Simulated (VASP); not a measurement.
# Si in VASP: settings compared

Si is run at these levels: r2SCAN, PBEsol; tasks: single point, molecular dynamics.

All numbers are computed with VASP 6.6.1; they aren't measurements. Logs are shortened: lines on timing, memory, paths and dates and some standing lists are left out, and cuts for length are marked.

## Step 1: The cell of the first run

The typed cell holds 16 atoms: a = 7.699 Å, b = 7.699 Å, c = 7.699 Å, α = 60.00°, β = 60.00°, γ = 60.00°.

## Step 2: Single point, r2SCAN

The input, POSCAR:

```
Si
1.0
    0.0000000000      5.4442394761      5.4442394761
    5.4442394761      0.0000000000      5.4442394761
    5.4442394761      5.4442394761      0.0000000000
Si
16
Direct
    0.1280547087      0.1249782459      0.1269324215
    0.0013352646     -0.0019972487      0.0080261899
    0.1302034936      0.1236400425      0.6334697464
    0.0041876372      0.0068763507      0.5032929782
    0.1240659054      0.6191705039      0.1247310121
   -0.0059767760      0.4985847908      0.0035318064
    0.1215002578      0.6321794835      0.6225140380
   -0.0048361208      0.5011289478      0.5032330066
    0.6242487155      0.1285792998      0.1195596746
    0.5038046199     -0.0038354301      0.0000600635
    0.6352602627      0.1212106857      0.6283915348
    0.5038576117      0.0052774130      0.5006828799
    0.6174494187      0.6229210737      0.1319856526
    0.4983899059      0.5017360114     -0.0015403437
    0.6193595111      0.6282755406      0.6225979799
    0.4932281197      0.4971787174      0.5053925368
```

The input, INCAR.step1:

```
PREC = Accurate
ENCUT = 520
ISMEAR = -1
SIGMA = 0.02
LREAL = Auto
LASPH = True
NELM = 60
NBANDS = 46
GGA = PE
ALGO = Normal
EDIFF = 1E-4
LWAVE = True
LCHARG = False
```

The input, INCAR.step2:

```
PREC = Accurate
ENCUT = 520
EDIFF = 1E-6
ISMEAR = -1
SIGMA = 0.02
LREAL = Auto
LASPH = True
NELM = 60
ALGO = Normal
ISIF = 2
LWAVE = False
LCHARG = True
METAGGA = R2SCAN
LMIXTAU = True
LELF = True
LVHAR = True
NBANDS = 46
ISTART = 1
```

The input, KPOINTS:

```
regular mesh
0
Gamma
  2 2 2
```

Potentials or basis: VASP PAW PBE potentials, release 64 (Si).

Launch:

```console
$ cat potpaw_PBE.64/Si/POTCAR > POTCAR
$ cp INCAR.step1 INCAR
$ mpirun -np 1 vasp_std > vasp.out
$ cp INCAR.step2 INCAR
$ mpirun -np 1 vasp_std > vasp.out
```

OUTCAR:

```text
PREC = Accurate
   ENCUT = 520
   EDIFF = 1E-6
   ISMEAR = -1
   LREAL = Auto
   LASPH = True
   NELM = 60
   ISIF = 2
   METAGGA = R2SCAN
   ISTART = 1

 ion  position               nearest neighbor table
   1  0.128  0.125  0.127-   2 2.34   6 2.35  10 2.36   4 2.37
   2  0.001  0.998  0.008-   1 2.34   3 2.35   9 2.37   5 2.38
   3  0.130  0.124  0.633-   4 2.35  12 2.35   2 2.35   8 2.37
   4  0.004  0.007  0.503-  11 2.32   3 2.35   7 2.36   1 2.37
   5  0.124  0.619  0.125-   6 2.34  14 2.35   8 2.38   2 2.38
   6  0.994  0.499  0.004-   5 2.34   1 2.35  13 2.37   7 2.40
[... 8 lines left out ...]
  15  0.619  0.628  0.623-  16 2.35   8 2.36  14 2.36  12 2.37
  16  0.493  0.497  0.505-   7 2.34  13 2.35  15 2.35  11 2.37

  LATTYP: Found a face centered cubic cell.
 ALAT       =    10.8884789522

  Lattice vectors:

 A1 = (   0.0000000000,   5.4442394761,   5.4442394761)
 A2 = (   5.4442394761,   0.0000000000,   5.4442394761)
 A3 = (   5.4442394761,   5.4442394761,   0.0000000000)

Analysis of symmetry for initial positions (statically):
=====================================================================
 Subroutine PRICEL returns:
 Original cell was already a primitive cell.

 Routine SETGRP: Setting up the symmetry group for a
 face centered cubic supercell.

 Subroutine GETGRP returns: Found  1 space group operations
 (whereof  1 operations were pure point group operations)
 out of a pool of 48 trial point group operations.

The static configuration has the point symmetry C_1 .

Analysis of symmetry for dynamics (positions and initial velocities):
=====================================================================
 Subroutine PRICEL returns:
 Original cell was already a primitive cell.

 Routine SETGRP: Setting up the symmetry group for a
 face centered cubic supercell.

 Subroutine GETGRP returns: Found  1 space group operations
 (whereof  1 operations were pure point group operations)
 out of a pool of 48 trial point group operations.

The dynamic configuration has the point symmetry C_1 .

 Subroutine INISYM returns: Found  1 space group operations
 (whereof  1 operations are pure point group operations),
 and found     1 'primitive' translations

----------------------------------------------------------------------------------------

[... 105 lines left out ...]
   EDIFFG = 0.1E-04   stopping-criterion for IOM
   NSW    =      0    number of steps for IOM
   IBRION =     -1    ionic relax: 0-MD 1-quasi-New 2-CG
   NFREE  =      0    steps in history (QN), initial steepest desc. (CG)
   ISIF   =      2    stress and relaxation
   ISYM   =      2    0-nonsym 1-usesym 2-fastsym
   POTIM  = 0.5000    time-step for ionic-motion
   TEBEG  =    0.0;   TEEND  =   0.0 temperature during run
   PSTRESS=    0.0 pullay stress
   NELECT =      64.0000    total number of electrons
   NUPDOWN=      -1.0000    fix difference up-down
   EMIN   =  10.00;   EMAX   =-10.00  energy-range for DOS
   EFERMI =   0.00;   METHOD = LEGACY
   ISMEAR =    -1;   SIGMA  =   0.02  broadening in eV -4-tet -1-fermi 0-gaus
   EFERMI_NEDOS =   21; number of points for ismear=-14 and -15
   IALGO  =     38    algorithm
   IMIX   =      4    mixing-type and parameters
     AMIX     =   0.40;   BMIX     =  1.00
     AMIX_MAG =   1.60;   BMIX_MAG =  1.00
  volume/ion in A,a.u.               =      20.17       136.12
  Fermi-wavevector in a.u.,A,eV,Ry     =   0.954672  1.804069 12.400336  0.911399
  Thomas-Fermi vector in A             =   2.083440
   LORBIT       =      0    0 simple, 1 ext, 2 COOP (PROOUT), +10 PAW based schemes
   METAGGA = R2SCAN    functional components
   LHFCALC =     F    Hartree Fock is set to
   AEXX    =    0.0000 exact exchange contribution
   IVDW    =     0    specifies the selected vdW correction
   LEPSILON=     F    determine dielectric tensor
   LRPA    =     F    only Hartree local field effects (RPA)
 non-spin polarized calculation
  energy-cutoff  :      520.00
  volume of cell :      322.73
 maximum number of plane-waves:      8694
 NGX is ok and might be reduce to    60

 number of electron      64.0000000 magnetization

 Free energy of the ion-electron system (eV)
  ---------------------------------------------------
  ext. energy  EPLUGINS =         0.00000000
  ---------------------------------------------------
  free energy    TOTEN  =      -138.89298547 eV

  energy without entropy =     -138.89298546  energy(sigma->0) =     -138.89298546

 E-fermi :   6.1565     XC(G=0):  -9.8052

 val. band max:        5.7587661270   @ k =   0.0000   0.0000   0.0000
 cond. band min:       6.5638417949   @ k =   0.0000   0.0000   0.0000
 fundamental gap:      0.8050756679
 Fermi energy:         6.1564721162

 k-point     1 :       0.0000    0.0000    0.0000
  band No.  band energies     occupation
      1      -6.7787      2.00000
      2      -4.3905      2.00000
      3      -4.3489      2.00000
      4      -4.3367      2.00000
      5      -4.2903      2.00000
      6      -2.5058      2.00000
[... 365 lines left out ...]
     43      10.2979      0.00000
     44      10.3104      0.00000
 [bands above 44 left out]

------------------------ aborting loop because EDIFF is reached ----------------------------------------

  FORCE on cell =-STRESS in cart. coord.  units (eV):
  Direction    XX          YY          ZZ          XY          YZ          ZX
  --------------------------------------------------------------------------------------
  -------------------------------------------------------------------------------------
  Total        0.6296631      0.6048761      0.6551402     -0.0538820      0.8064956      0.2094067
  in kB        3.1259148      3.0028617      3.2523940     -0.2674933      4.0037865      1.0395836
  external PRESSURE =       3.1270568 kB  Pullay stress =       0.0000000 kB

 VOLUME and BASIS-vectors are now :
 -----------------------------------------------------------------------------
  energy-cutoff  :      520.00
  volume of cell :      322.73
      direct lattice vectors                 reciprocal lattice vectors
     0.000000000  5.444239476  5.444239476    -0.091840192  0.091840192  0.091840192
     5.444239476  0.000000000  5.444239476     0.091840192 -0.091840192  0.091840192
     5.444239476  5.444239476  0.000000000     0.091840192  0.091840192 -0.091840192

 POSITION                                       TOTAL-FORCE (eV/Angst)
 -----------------------------------------------------------------------------------
      1.37146      1.38821      1.37757         0.093670      0.054777     -0.014767
      5.47706      0.05097      5.44064        -0.242015     -0.143880     -0.277126
      4.12189      4.15762      1.38198         0.245189     -0.152416      0.176486
      2.77748      2.76285      0.06023        -0.420034      0.146232      0.095883
      4.04998      1.35451      4.04636         0.497065      0.126229      0.100938
      2.73364      5.43093      8.12612        -0.180659     -0.279398      0.210881
[... 8 lines left out ...]
      6.81005      6.76151      6.79242         0.132462      0.156542      0.177182
      5.45824      5.43673      5.39201        -0.003574      0.161007      0.160921
 -----------------------------------------------------------------------------------
    total drift:                                0.006539      0.000819     -0.001038

  FREE ENERGIE OF THE ION-ELECTRON SYSTEM (eV)
  ---------------------------------------------------
  free  energy   TOTEN  =      -138.8929854650 eV

  energy  without entropy=     -138.8929854645  energy(sigma->0) =     -138.89298546
```

OUTCAR.step1:

```text
PREC = Accurate
   ENCUT = 520
   ISMEAR = -1
   LREAL = Auto
   LASPH = True
[... 625 lines left out ...]
      4.04998      1.35451      4.04636         0.470953      0.123683      0.094079
      2.73364      5.43093      8.12612        -0.178333     -0.284522      0.195480
[... 8 lines left out ...]
      6.81005      6.76151      6.79242         0.126935      0.136903      0.169391
      5.45824      5.43673      5.39201        -0.009031      0.160681      0.135796
 -----------------------------------------------------------------------------------
    total drift:                                0.006533      0.000757     -0.000986

  FREE ENERGIE OF THE ION-ELECTRON SYSTEM (eV)
  ---------------------------------------------------
  free  energy   TOTEN  =       -85.2123004934 eV

  energy  without entropy=      -85.2123004284  energy(sigma->0) =      -85.21230046
```

Run time: 5.1 min. Hardware: 1 thread of Intel Xeon 6975P-C (Granite Rapids), shared host; peak memory 0.53 GiB.

Results:

```yaml
Free_energy: -138.8930 eV
Pressure: 0.3 GPa
Largest_force: 0.612 eV/Å
Band_gap_on_the_k_mesh: 0.81 eV
```

Forces on the atoms (eV/Å):
```
Si   0.094  0.055 -0.015
Si  -0.242 -0.144 -0.277
Si   0.245 -0.152  0.176
Si  -0.420  0.146  0.096
Si   0.497  0.126  0.101
Si  -0.181 -0.279  0.211
Si   0.169  0.093 -0.489
Si  -0.167 -0.005  0.110
Si   0.230  0.566 -0.034
Si   0.207 -0.020 -0.120
Si   0.140 -0.518 -0.169
Si  -0.404 -0.129 -0.030
Si  -0.219  0.118  0.148
Si  -0.078 -0.175 -0.046
Si   0.132  0.157  0.177
Si  -0.004  0.161  0.161
```

Stress tensor (GPa, compression positive):
```
 0.31 -0.03  0.10
-0.03  0.30  0.40
 0.10  0.40  0.33
```

Caveat: the k points lie up to 0.50 Å⁻¹ apart; the atoms stand as in a frame of molecular dynamics; the PAW data sets were made with another functional, which shifts forces and pressure a little. A k mesh can miss the band edges.

## Step 3: Single point, r2SCAN

The input, POSCAR:

```
Si
1.0
    0.0000000000      5.4442394761      5.4442394761
    5.4442394761      0.0000000000      5.4442394761
    5.4442394761      5.4442394761      0.0000000000
Si
16
Direct
    0.1213827024      0.1237780783      0.1315257169
   -0.0071890666      0.0015476909      0.0057234808
    0.1299299935      0.1241042028      0.6337548183
    0.0134870077     -0.0053639264      0.5072639644
    0.1168587463      0.6261054487      0.1303880924
   -0.0089804095      0.4978543857      0.0062624909
    0.1153027898      0.6213387590      0.6357607918
    0.0015570586      0.4978204967      0.5048997224
    0.6207835851      0.1376000272      0.1282521651
    0.4959662432      0.0060017566      0.0051412140
    0.6282605706      0.1269396769      0.6269503785
    0.5054599475      0.0032346116      0.5021276180
    0.6155782667      0.6315777466      0.1315244311
    0.4921112511      0.5135465683     -0.0017020743
    0.6215411748      0.6298047716      0.6279464772
    0.4908030794      0.4977506063      0.5160280903
```

The input, INCAR.step1:

```
PREC     = Accurate       # precision mode
ENCUT    = 520            # plane-wave cutoff, eV
ISMEAR   = -1             # smearing method
SIGMA    = 0.02           # smearing width, eV
LREAL    = Auto         
LASPH    = T              # aspherical terms in the spheres
NELM     = 80             # most SCF steps
NBANDS   = 46             # bands
GGA      = PE             # functional
ALGO     = Normal         # electronic algorithm
EDIFF    = 1E-4           # SCF threshold, eV
LWAVE    = T              # write WAVECAR
LCHARG   = F              # write CHGCAR
```

The input, INCAR.step2:

```
PREC     = Accurate       # precision mode
ENCUT    = 520            # plane-wave cutoff, eV
EDIFF    = 1E-6           # SCF threshold, eV
ISMEAR   = -1             # smearing method
SIGMA    = 0.02           # smearing width, eV
LREAL    = Auto         
LASPH    = T              # aspherical terms in the spheres
NELM     = 80             # most SCF steps
ALGO     = Normal         # electronic algorithm
ISIF     = 2              # what is computed and relaxed
LWAVE    = F              # write WAVECAR
LCHARG   = F              # write CHGCAR
METAGGA  = R2SCAN         # meta-GGA
LMIXTAU  = T            
NBANDS   = 46             # bands
ISTART   = 1
```

The input, KPOINTS:

```
Automatic mesh
0
Gamma
  2 2 2
```

Potentials or basis: VASP PAW PBE potentials, release 64 (Si).

Launch:

```console
$ cat potpaw_PBE.64/Si/POTCAR > POTCAR
$ cp INCAR.step1 INCAR
$ mpirun -np 1 vasp_std > vasp.out
$ cp INCAR.step2 INCAR
$ mpirun -np 1 vasp_std > vasp.out
```

OUTCAR:

```text
PREC = Accurate
   ENCUT = 520
   EDIFF = 1E-6
   ISMEAR = -1
   LREAL = Auto
   LASPH = T
   NELM = 80
   ISIF = 2
   METAGGA = R2SCAN
   ISTART = 1

 ion  position               nearest neighbor table
   1  0.121  0.124  0.132-   6 2.35  10 2.36   4 2.37   2 2.37
   2  0.993  0.002  0.006-   3 2.34   9 2.34   5 2.36   1 2.37
   3  0.130  0.124  0.634-   2 2.34   4 2.34   8 2.35  12 2.36
[... 597 lines left out ...]
  -------------------------------------------------------------------------------------
  Total        0.7807215      0.6162355      0.6545557      0.3180621     -0.4112525      0.5786234
  in kB        3.8758330      3.0592549      3.2494926      1.5789954     -2.0416320      2.8725321
  external PRESSURE =       3.3948602 kB  Pullay stress =       0.0000000 kB

 VOLUME and BASIS-vectors are now :
 -----------------------------------------------------------------------------
  energy-cutoff  :      520.00
  volume of cell :      322.73
      direct lattice vectors                 reciprocal lattice vectors
     0.000000000  5.444239476  5.444239476    -0.091840192  0.091840192  0.091840192
     5.444239476  0.000000000  5.444239476     0.091840192 -0.091840192  0.091840192
     5.444239476  5.444239476  0.000000000     0.091840192  0.091840192 -0.091840192

 POSITION                                       TOTAL-FORCE (eV/Angst)
 -----------------------------------------------------------------------------------
      1.38994      1.37689      1.33471        -0.050945      0.109841     -0.014909
      0.03959      5.43626      5.41353         0.109608      0.323642      0.078188
      4.12597      4.15768      1.38302        -0.149744     -0.034353      0.087999
      8.17670      2.83509      5.48846         0.253262     -0.734271     -0.419716
      4.11853      1.34607      4.04487        -0.149015     -0.100393      0.045118
      2.74453      5.42944      8.10579         0.376340      0.200237     -0.069863
[... 8 lines left out ...]
      6.84750      6.80251      6.81263        -0.308562      0.085650      0.134972
      5.51925      5.48143      5.38192        -0.298228     -0.456113      0.450145
 -----------------------------------------------------------------------------------
    total drift:                               -0.001468      0.001097      0.004339

  FREE ENERGIE OF THE ION-ELECTRON SYSTEM (eV)
  ---------------------------------------------------
  free  energy   TOTEN  =      -138.8602176592 eV

  energy  without entropy=     -138.8602176587  energy(sigma->0) =     -138.86021766
```

Wall time 6.1 min (1 thread of Intel Xeon 6975P-C (Granite Rapids), shared host); peak memory 0.52 GiB.

Results:

| Quantity | Value |
| --- | --- |
| Free energy | -138.8602 eV |
| Pressure | 0.3 GPa |
| Largest force | 0.883 eV/Å |
| Band gap on the k mesh | 0.80 eV |

Forces in eV/Å, atoms in the order of the input:
```
Si  -0.051  0.110 -0.015
Si   0.110  0.324  0.078
Si  -0.150 -0.034  0.088
Si   0.253 -0.734 -0.420
Si  -0.149 -0.100  0.045
Si   0.376  0.200 -0.070
Si   0.026  0.283  0.531
Si   0.024 -0.466 -0.355
Si  -0.197 -0.319 -0.259
Si  -0.052 -0.004  0.205
Si  -0.027  0.683  0.114
Si   0.066 -0.146 -0.098
Si   0.214  0.266 -0.224
Si   0.164  0.310 -0.206
Si  -0.309  0.086  0.135
Si  -0.298 -0.456  0.450
```

Levels at points of the mesh, in eV from the valence-band top:
```tsv
k point	band 30	band 31	band 32	band 33	band 34	band 35
(0.00, 0.00, 0.00)	-0.11	-0.07	0.00	0.80	0.82	0.83
(0.50, 0.00, 0.00)	-0.92	-0.85	-0.78	1.50	1.62	1.64
(0.00, 0.50, 0.00)	-0.85	-0.84	-0.79	1.64	1.65	1.67
(0.00, 0.00, 0.50)	-0.87	-0.80	-0.78	1.56	1.62	1.68
(0.50, 0.50, 0.50)	-0.89	-0.84	-0.73	1.59	1.62	1.66
(0.50, 0.50, 0.00)	-1.47	-1.43	-1.42	1.25	1.26	2.62
(0.00, 0.50, 0.50)	-1.46	-1.42	-1.40	1.25	1.27	2.59
(0.50, 0.00, 0.50)	-1.48	-1.45	-1.38	1.24	1.26	2.60
```

Caveat: the k points lie up to 0.50 Å⁻¹ apart; the atoms stand as in a frame of molecular dynamics; the PAW data sets were made with another functional, which shifts forces and pressure a little.

[end of part 1 of 2]
